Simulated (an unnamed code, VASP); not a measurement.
Mg2CdTe3: VASP beside the unnamed code

```
Mg Cd Te
1.0
     4.25097    0.00000    0.00000
    -2.12549    3.68145    0.00000
     0.00000    0.00000   20.66439
Mg Cd Te
4 2 6
Direct
  0.33333 0.66667 0.66533
  0.33333 0.66667 0.99866
  0.66667 0.33333 0.16533
  0.66667 0.33333 0.49866
  0.33333 0.66667 0.33200
  0.66667 0.33333 0.83200
  0.33333 0.66667 0.12467
  0.33333 0.66667 0.45800
  0.33333 0.66667 0.79134
  0.66667 0.33333 0.29134
  0.66667 0.33333 0.62467
  0.66667 0.33333 0.95800
```

Alike in both runs: task relaxation of cell and atoms; functional PBE; k mesh 6 × 6 × 1; occupations gaussian, width 0.1 eV; no spin polarisation.

|  | VASP | unnamed code |
| --- | --- | --- |
| version | VASP 6.6.1 | unnamed code |
| potentials or method | VASP PAW PBE potentials, release 64 (Mg, Cd, Te), cutoff 600 eV | scalar-relativistic, plane waves, PAW |
| valence electrons in the cell | 68 | 176 |

```csv
,VASP,unnamed code,unnamed code less VASP
"gap on the k mesh at the Fermi level, each at its own relaxed structure (eV)",1.48,1.52,+0.036
relaxed volume (Å³/atom),35.09,34.78,-0.310
relaxed cell length with the largest relative difference (Å),4.633,4.619,-0.0148
```

VASP's potentials hold 68 valence electrons a cell and the unnamed code's 176, so a difference there can come from the potentials and not from the codes.

Spin-orbit coupling is off throughout. Noted on VASP's run: the volume moved by over 15 %.

Time and hardware:

- unnamed code: 158 s of wall time on 1 thread of an Arm Neoverse V2, started by `dft run input.yaml --threads 1 --pin off --max-ram 2560MiB --backend cpu --events-out ev --progress --plain --runs-dir out`.

Each run was timed once on a host shared with other jobs, which can slow it. The unnamed code's time covers its whole relaxation, of 5 steps. The unnamed code was a development build.
